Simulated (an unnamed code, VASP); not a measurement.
One calculation of Al3Ru2, two programs

INCAR

```
SYSTEM = Al3Ru2
PREC = Accurate ; ENCUT = 520
EDIFF = 1E-6 ; ISMEAR = 0
SIGMA = 0.1 ; LREAL = .FALSE.
LASPH = .TRUE. ; NELM = 80
ALGO = Fast ; ISIF = 2
LWAVE = .FALSE. ; LCHARG = .TRUE.
LELF = .TRUE. ; LVHAR = .TRUE.
NBANDS = 26
```

The input KPOINTS:

```
regular mesh
0
G
  16 16 16
  0 0 0
```

Contents of POSCAR:

```
Al3Ru2
1.0
   -1.5507814596      1.5507814596      7.1797883404
    1.5507814596     -1.5507814596      7.1797883404
    1.5507814596      1.5507814596     -7.1797883404
Al Ru
3 2
Direct
    0.0000000000      0.0000000000      0.0000000000
    0.8061064483      0.8061064483      0.0000000000
    0.1938935517      0.1938935517      0.0000000000
    0.6059854242      0.6059854242      0.0000000000
    0.3940145758      0.3940145758      0.0000000000
```

Input for the unnamed code:

```yaml
crystal:
  lattice:
    - [-1.5507814596, 1.5507814596, 7.1797883404]
    - [1.5507814596, -1.5507814596, 7.1797883404]
    - [1.5507814596, 1.5507814596, -7.1797883404]
  atoms:
    - { symbol: Al, position: [0.0, 0.0, 0.0] }
    - { symbol: Al, position: [0.8061064483, 0.8061064483, 0.0] }
    - { symbol: Al, position: [0.1938935517, 0.1938935517, 0.0] }
    - { symbol: Ru, position: [0.6059854242, 0.6059854242, 0.0] }
    - { symbol: Ru, position: [0.3940145758, 0.3940145758, 0.0] }
basis:
  ecutwfc: 420
kpoints:
  mp_grid: { grid: [16, 16, 16] }
  band_path:
    path:
      - [[0.0, 0.0, 0.0], [0.0, 0.0, 0.5], [0.25, 0.25, 0.25], [0.0, 0.5, 0.0], [0.0, 0.0, 0.0], [0.5, 0.5, -0.5], [0.26166321, 0.73833679, -0.26166321]]
      - [[-0.26166321, 0.26166321, 0.26166321], [0.0, 0.0, 0.0]]
      - [[0.0, 0.0, 0.5], [-0.02332641, 0.02332641, 0.5]]
      - [[0.5, 0.5, -0.02332641], [0.5, 0.5, -0.5]]
    npoints: 14
hamiltonian:
  xc: lda
scf:
  occupations: { method: gaussian, width: 0.1 }
  n_extra_bands: 12
output:
  forces: true
  stress: true
  eigenvalues: true
  populations: true
  dos: { projected: true, de: 0.02, nscf_kmesh: { grid: [24, 24, 24] } }
  bader: true
  write_density: true
  write_potential: true
  elf: true
  volumetric_format: npy
```

Alike in both runs: task single point; functional LDA; k mesh 16 × 16 × 16; occupations gaussian, width 0.1 eV; no spin polarisation.

```csv
,VASP,unnamed code
version,VASP 6.6.1,unnamed code
potentials or method,"VASP PAW LDA potentials, release 64 (Al, Ru_pv)","scalar-relativistic, plane waves, PAW"
plane-wave cutoff (eV),520,420
valence electrons in the cell,37,41
```

|  | VASP | unnamed code | unnamed code less VASP |
| --- | --- | --- | --- |
| gap on the k mesh at the Fermi level (eV) | none | none | - |
| pressure (GPa) | -8.6 | -9.1 | -0.57 |
| traceless stress, the component that is largest in VASP (GPa) | 0.08 | 0.09 | +0.007 |
| rms of the force components (eV/Å) | 0.075 | 0.084 | +0.0094 |

LDA's correlation is that of Perdew and Zunger in VASP and of Perdew and Wang (1992) in the unnamed code. Atom by atom the forces differ by 0.010 eV/Å (rms over components). A gap of «none» marks a metal or a gap that the smearing closes. VASP's potentials hold 37 valence electrons a cell and the unnamed code's 41, so a difference there can come from the potentials and not from the codes.

Time and hardware:

- unnamed code: 6.4 min of wall time on 1 thread of an Intel Xeon at 2.5 GHz (Skylake/Cascade Lake), started by `dft run input.yaml --threads 1 --pin off --max-ram 2560MiB --backend cpu --events-out ev --progress --plain --runs-dir out`.

Each run was timed once on a host shared with other jobs, which can slow it. A run may also have computed things that aren't shown. The unnamed code was a development build. These times show the scale of the cost.
